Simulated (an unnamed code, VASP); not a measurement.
# One calculation of TaAu2, two programs

```
Ta Au
1.0
    -1.47163    1.47163   12.84267
     1.47163   -1.47163   12.84267
     1.47163    1.47163  -12.84267
Ta Au
2 4
Direct
  0.00000 0.00000 0.00000
  0.75000 0.25000 0.50000
  0.42312 0.42312 0.00000
  0.17312 0.67312 0.50000
  0.32688 0.82688 0.50000
  0.57688 0.57688 0.00000
```

Alike in both runs: functional PBE; k mesh 6 × 6 × 6; occupations gaussian, width 0.1 eV; no spin polarisation.

The unnamed code relaxed the structure, and its values are those at the end. VASP's run is a single point on that final structure, the one shown.

|  | VASP | unnamed code |
| --- | --- | --- |
| version | VASP 6.6.1 | unnamed code |
| potentials or method | VASP PAW PBE potentials, release 64 (Ta_pv, Au) | scalar-relativistic, plane waves, PAW |
| plane-wave cutoff (eV) | 520 | 420 |
| valence electrons in the cell | 66 | 102 |

|  | VASP | unnamed code | unnamed code less VASP |
| --- | --- | --- | --- |
| gap on the k mesh at the Fermi level (eV) | none | none | - |
| pressure (GPa) | -0.2 | 0.0 | +0.16 |

A gap of «none» marks a metal or a gap that the smearing closes. With one functional, cell and mesh, what is left measures potentials, basis and numerics. VASP's potentials hold 66 valence electrons a cell and the unnamed code's 102, so a difference there can come from the potentials and not from the codes.

The k mesh is coarse, so the values compare programs but aren't converged. Spin-orbit coupling is off throughout.

Cost of the runs:

|  | unnamed code | VASP |
| --- | --- | --- |
| wall time | 261 s | not given |
| run on | 1 thread | 1 core |
| processor | Intel Xeon Platinum 8488C (Sapphire Rapids) | AMD EPYC 9R45 (Zen 5) |
| launch command | `dft run input.yaml --threads 1 --pin off --max-ram 2560MiB --backend cpu --events-out ev --progress --plain --runs-dir out` | `mpirun -np 1 vasp_std > vasp.out` |

Each time is that of a single run on a host shared with other jobs, which can slow it. The unnamed code's time covers its whole relaxation, of 26 steps. The unnamed code was a development build. These times show the scale of the cost.
